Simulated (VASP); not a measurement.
# NaCoSe2S8 (C2/m) in VASP: single point with PBEsol+U

Aim: the single point of NaCoSe2S8 with PBEsol+U.

Everything below comes from runs of VASP 6.6.1. Logs are shortened: lines on timing, memory, paths and dates and some standing lists are left out, and cuts for length are marked.

## (1) The cell of the first run

The structure is monoclinic, space group C2/m (No. 12). Conventional cell: a = 9.716 Å, b = 6.404 Å, c = 8.470 Å, α = 90.00°, β = 92.44°, γ = 90.00°. Na (site symmetry 2/m) has 6 S at 2.88 to 2.98 Å within 3.8 Å. Within 3.1 Å of Co (site symmetry 2/m) lie 6 S at 2.31 to 2.39 Å. Se (site symmetry m) has 4 S at 1.89 to 1.96 Å within 2.5 Å. Within 2.6 Å of S (site symmetry m) lie 1 Se at 1.94 Å and 1 Co at 2.31 Å. Within 2.5 Å of S (site symmetry m) lie 1 Se at 1.89 Å. S (site symmetry 1) has 1 Se at 1.96 Å and 1 Co at 2.39 Å within 2.6 Å.

## (2) Single point, PBEsol+U

Contents of INCAR:

```
  PREC = Accurate
  ENCUT = 520
  EDIFF = 1E-6
  ISMEAR = -1
  SIGMA = 0.0411
  LREAL = False
  LASPH = True
  NELM = 150
  ALGO = Normal
  ISIF = 2
  LWAVE = False
  LCHARG = True
  LMAXMIX = 4
  LDAU = True
  LDAUTYPE = 2
  LDAUL = -1 2 -1 -1
  LDAUU = 0 2.13 0 0
  LDAUJ = 0 0 0 0
  LDAUPRINT = 1
  GGA = PS
  LELF = True
  LVHAR = True
  NBANDS = 50
```

Contents of KPOINTS:

```
Automatic mesh
0
Gamma
  4 4 2
```

Contents of POSCAR:

```
NaCoSe2S8
1.0
    4.8578500300      3.2017781400      0.0000000000
    4.8578500300     -3.2017781400      0.0000000000
    0.3606177400      0.0000000000     -8.4627168200
Na Co Se S
1 1 2 8
Direct
    0.0000000000      0.0000000000      0.5000000000
    0.0000000000      0.0000000000      0.0000000000
    0.3652000000      0.3652000000      0.7758900000
    0.6348000000      0.6348000000      0.2241100000
    0.2362000000      0.2362000000      0.9565000000
    0.7638000000      0.7638000000      0.0435000000
    0.2862000000      0.2862000000      0.5754000000
    0.7138000000      0.7138000000      0.4246000000
    0.7285000000      0.2359000000      0.7952000000
    0.7641000000      0.2715000000      0.2048000000
    0.2715000000      0.7641000000      0.2048000000
    0.2359000000      0.7285000000      0.7952000000
```

Potentials or basis: VASP PAW PBE potentials, release 64 (Na_pv, Co, Se, S).

The run is started by

```
$ cat potpaw_PBE.64/Na_pv/POTCAR potpaw_PBE.64/Co/POTCAR potpaw_PBE.64/Se/POTCAR potpaw_PBE.64/S/POTCAR > POTCAR
$ mpirun -np 1 vasp_std > vasp.out
```

OUTCAR:

```text
PREC = Accurate
   ENCUT = 520
   EDIFF = 1E-6
   ISMEAR = -1
   LREAL = False
   LASPH = True
   NELM = 150
   ISIF = 2
   GGA = PS

 ion  position               nearest neighbor table
   1  0.000  0.000  0.500-
   2  0.000  0.000  0.000-   5 2.31   6 2.31   9 2.39  10 2.39  11 2.39  12 2.39
   3  0.365  0.365  0.776-   7 1.89   5 1.94   9 1.96  12 1.96
   4  0.635  0.635  0.224-   8 1.89   6 1.94  10 1.96  11 1.96
   5  0.236  0.236  0.956-   3 1.94   2 2.31
   6  0.764  0.764  0.044-   4 1.94   2 2.31
   7  0.286  0.286  0.575-   3 1.89
   8  0.714  0.714  0.425-   4 1.89
   9  0.728  0.236  0.795-   3 1.96   2 2.39
  10  0.764  0.272  0.205-   4 1.96   2 2.39
  11  0.272  0.764  0.205-   4 1.96   2 2.39
  12  0.236  0.728  0.795-   3 1.96   2 2.39

  LATTYP: Found a base centered monoclinic cell.
 ALAT       =     9.7157000600
 B/A-ratio  =     0.6590936567
 C/A-ratio  =     0.8718256738
 COS(beta)  =    -0.0425738901

  Lattice vectors:

 A1 = (  -4.8578500300,  -3.2017781400,   0.0000000000)
 A2 = (  -4.8578500300,   3.2017781400,   0.0000000000)
 A3 = (   0.3606177400,   0.0000000000,  -8.4627168200)

Analysis of symmetry for initial positions (statically):
=====================================================================
 Subroutine PRICEL returns:
 Original cell was already a primitive cell.

 Routine SETGRP: Setting up the symmetry group for a
 base centered monoclinic supercell.

 Subroutine GETGRP returns: Found  4 space group operations
 (whereof  4 operations were pure point group operations)
 out of a pool of  4 trial point group operations.

The static configuration has the point symmetry C_2h.

Analysis of symmetry for dynamics (positions and initial velocities):
=====================================================================
 Subroutine PRICEL returns:
 Original cell was already a primitive cell.

 Routine SETGRP: Setting up the symmetry group for a
[... 180 lines left out ...]
  o =  0.4688  v =  0.0000  0.0000  0.0000  0.0000  0.0000  0.0000  0.0000  0.2727 -0.5182 -0.8106      0.0000  0.0000  0.0000  0.0000  0.0000  0.0000  0.0000  0.0000  0.0000  0.0000
  o =  0.4885  v =  0.0000  0.0000  0.0000  0.0000  0.0000  0.3221 -0.9467  0.0000  0.0000  0.0000      0.0000  0.0000  0.0000  0.0000  0.0000  0.0000  0.0000  0.0000  0.0000  0.0000
  o =  0.4885  v =  0.3221 -0.9467  0.0000  0.0000  0.0000  0.0000  0.0000  0.0000  0.0000  0.0000      0.0000  0.0000  0.0000  0.0000  0.0000  0.0000  0.0000  0.0000  0.0000  0.0000
  o =  0.8884  v =  0.0000  0.0000  0.8167  0.5700 -0.0896  0.0000  0.0000  0.0000  0.0000  0.0000      0.0000  0.0000  0.0000  0.0000  0.0000  0.0000  0.0000  0.0000  0.0000  0.0000
  o =  0.8884  v =  0.0000  0.0000  0.0000  0.0000  0.0000  0.0000  0.0000  0.8167  0.5700 -0.0896      0.0000  0.0000  0.0000  0.0000  0.0000  0.0000  0.0000  0.0000  0.0000  0.0000
  o =  0.9254  v = -0.9467 -0.3221  0.0000  0.0000  0.0000  0.0000  0.0000  0.0000  0.0000  0.0000      0.0000  0.0000  0.0000  0.0000  0.0000  0.0000  0.0000  0.0000  0.0000  0.0000
  o =  0.9254  v =  0.0000  0.0000  0.0000  0.0000  0.0000 -0.9467 -0.3221  0.0000  0.0000  0.0000      0.0000  0.0000  0.0000  0.0000  0.0000  0.0000  0.0000  0.0000  0.0000  0.0000
  o =  0.9272  v =  0.0000  0.0000  0.0000  0.0000  0.0000  0.0000  0.0000 -0.5085  0.6376 -0.5787      0.0000  0.0000  0.0000  0.0000  0.0000  0.0000  0.0000  0.0000  0.0000  0.0000
  o =  0.9272  v =  0.0000  0.0000 -0.5085  0.6376 -0.5787  0.0000  0.0000  0.0000  0.0000  0.0000      0.0000  0.0000  0.0000  0.0000  0.0000  0.0000  0.0000  0.0000  0.0000  0.0000

 number of electron      75.9999987 magnetization

 Free energy of the ion-electron system (eV)
  ---------------------------------------------------
  ext. energy  EPLUGINS =         0.00000000
  ---------------------------------------------------
  free energy    TOTEN  =       -41.88591193 eV

  energy without entropy =      -41.85991500  energy(sigma->0) =      -41.87291346

 E-fermi :   3.2644     XC(G=0):  -9.0271

 val. band max:        3.2432079906   @ k =   0.0000   0.0000   0.5000
 cond. band min:       3.2672187683   @ k =   0.0000   0.0000   0.0000
 fundamental gap:      0.0240107777
 Fermi energy:         3.2643835514

 k-point     1 :       0.0000    0.0000    0.0000
  band No.  band energies     occupation
      1     -20.0110      2.00000
      2     -19.9902      2.00000
      3     -19.9813      2.00000
      4     -16.4436      2.00000
      5     -16.3568      2.00000
      6     -10.8016      2.00000
[... 731 lines left out ...]
     49       9.1118      0.00000
     50       9.1529      0.00000

------------------------ aborting loop because EDIFF is reached ----------------------------------------

  FORCE on cell =-STRESS in cart. coord.  units (eV):
  Direction    XX          YY          ZZ          XY          YZ          ZX
  --------------------------------------------------------------------------------------
  -------------------------------------------------------------------------------------
  Total       26.7241868     26.0811595     34.0903302      0.0000000      0.0000000     -0.1569310
  in kB      162.6447083    158.7312126    207.4754179      0.0000000      0.0000000     -0.9550898
  external PRESSURE =     176.2837796 kB  Pullay stress =       0.0000000 kB

 VOLUME and BASIS-vectors are now :
 -----------------------------------------------------------------------------
  energy-cutoff  :      520.00
  volume of cell :      263.25
      direct lattice vectors                 reciprocal lattice vectors
     4.857850030  3.201778140  0.000000000     0.102926191  0.156163225  0.004385945
     4.857850030 -3.201778140  0.000000000     0.102926191 -0.156163225  0.004385945
     0.360617740  0.000000000 -8.462716820     0.000000000  0.000000000 -0.118165362

 POSITION                                       TOTAL-FORCE (eV/Angst)
 -----------------------------------------------------------------------------------
      0.18031      0.00000     -4.23136         0.000000      0.000000     -0.000000
      0.00000      0.00000      0.00000         0.000000      0.000000     -0.000000
      3.82797      0.00000     -6.56614        -1.134158      0.000000     -0.839078
      6.24834      0.00000     -1.89658         1.134158      0.000000      0.839078
      2.63978      0.00000     -8.09459        -3.893535      0.000000     -5.698123
      7.43654      0.00000     -0.36813         3.893535      0.000000      5.698123
      2.98813      0.00000     -4.86945        -2.483911      0.000000      6.205359
      7.08818      0.00000     -3.59327         2.483911      0.000000     -6.205359
      4.97167      1.57720     -6.72955         3.844032      5.307720     -0.375684
      5.10464      1.57720     -1.73316        -3.844032      5.307720      0.375684
      5.10464     -1.57720     -1.73316        -3.844032     -5.307720      0.375684
      4.97167     -1.57720     -6.72955         3.844032     -5.307720     -0.375684
 -----------------------------------------------------------------------------------
    total drift:                                0.000000     -0.000000      0.000000

  FREE ENERGIE OF THE ION-ELECTRON SYSTEM (eV)
  ---------------------------------------------------
  free  energy   TOTEN  =       -41.8859119287 eV

  energy  without entropy=      -41.8599149963  energy(sigma->0) =      -41.87291346
```

stdout:

```text
POSCAR found type information on POSCAR NaCoSeS
 POSCAR found :  4 types and      12 ions
 scaLAPACK will be used
 -----------------------------------------------------------------------------
|                                                                             |
|                                                                             |
|     You enforced a specific xc type in the INCAR file but a different       |
|     I HOPE YOU KNOW WHAT YOU ARE DOING!                                     |
|                                                                             |
 -----------------------------------------------------------------------------

 LDA part: xc-table for (Slater+PW92), standard interpolation
 POSCAR, INCAR and KPOINTS ok, starting setup
 FFT: planning ... GRIDC
 FFT: planning ... GRID_SOFT
 FFT: planning ... GRID
 WAVECAR not read
 entering main loop
```

It took 5.1 min on 1 thread of Intel Xeon Platinum 8488C (Sapphire Rapids), shared host; peak memory 0.49 GiB.

What came out:

| Property | Result |
| --- | --- |
| Free energy | -41.8859 eV |
| Pressure | 17.6 GPa |
| Largest force | 6.901 eV/Å |

Forces on the atoms (eV/Å):
```
Na   0.000  0.000  0.000
Co   0.000  0.000  0.000
Se  -1.134  0.000 -0.839
Se   1.134  0.000  0.839
S   -3.894  0.000 -5.698
S    3.894  0.000  5.698
S   -2.484  0.000  6.205
S    2.484  0.000 -6.205
S    3.844  5.308 -0.376
S   -3.844  5.308  0.376
S   -3.844 -5.308  0.376
S    3.844 -5.308 -0.376
```

Eigenvalues of the final occupation matrices:
```tsv
site	spin	trace	eigenvalues
site 2 d	1	3.70	0.47 0.49 0.89 0.93 0.93
site 2 d	2	3.70	0.47 0.49 0.89 0.93 0.93
```

Caveat: the k points lie up to 0.37 Å⁻¹ apart; the PAW data sets were made with another functional, which shifts forces and pressure a little; the run has no spin polarisation; U without spin polarisation on a metal has little footing. Spin polarisation is off, so any magnetic state and its effect on volume and gap are missing.
